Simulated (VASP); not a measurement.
Write the native input for VASP 6.6.1 that does the following.

- Task: relaxation of cell and atoms
- Functional: PBE
- Potentials or basis: VASP PAW PBE potentials, release 64 (Sc_sv, As, S)
- Cutoff: 500 eV
- k mesh: 18 × 18 × 8
- Occupations: gaussian, width 0.1 eV
- Spin: no spin polarisation
- Dipole correction: no
- Further INCAR settings: ALGO = Normal; EDIFF = 1e-07; IBRION = 2; EDIFFG = -0.01; NSW = 100; ISIF = 3

The structure of ScAsS lies in POSCAR:

```
ScAsS
1.0
    3.4719054933      0.0000000000      0.0000000000
   -1.7359527467      3.0067583568      0.0000000000
    0.0000000000      0.0000000000      6.8408196935
Sc As S
1 1 1
Direct
    0.0000000000      0.0000000000      0.0416078454
    0.6666666667      0.3333333333      0.7154933224
    0.3333333333      0.6666666667      0.2428988322
```

The cell was generated, and may not be a known phase.

One way to write it, as run:

INCAR

```
SYSTEM = ScAsS
PREC = Accurate
ENCUT = 500
EDIFF = 1E-7
ISMEAR = 0
SIGMA = 0.1
LREAL = .FALSE.
LASPH = .TRUE.
NELM = 120
ALGO = Normal
ISIF = 3
LWAVE = .FALSE.
LCHARG = .FALSE.
GGA = PE
IBRION = 2
NSW = 100
EDIFFG = -0.01
GGA_COMPAT = .FALSE.
NELMIN = 4
```

KPOINTS

```
Automatic mesh
0
G
  18 18 8
  0 0 0
```

Potentials or basis: VASP PAW PBE potentials, release 64 (Sc_sv, As, S).

The run is started by

```console
$ cat potpaw_PBE.64/Sc_sv/POTCAR potpaw_PBE.64/As/POTCAR potpaw_PBE.64/S/POTCAR > POTCAR
$ mpirun -np 1 vasp_std > vasp.out
```

It gave:

The relaxed volume is 23.85 Å³/atom and the relaxed cell is a = 3.474 Å, b = 3.474 Å, c = 6.846 Å, α = 90.00°, β = 90.00°, γ = 120.00°. The space group after relaxing (to 0.1 Å) is P3m1 (No. 156), the energy gained by relaxing is 0.0 meV/atom and the ionic steps are 3. The pressure after relaxing is 0.0 GPa. The largest force after relaxing is 0.005 eV/Å. The band gap on the k mesh is zero (bands 11 and 12 overlap by 3.26 eV).

Caveat: this functional lacks dispersion, which binds layers or chains, so the pressure and a relaxed spacing across them are unreliable.

Wall time 17 min on 1 thread of Intel Xeon 8259CL (shared host), peak memory 0.46 GiB.
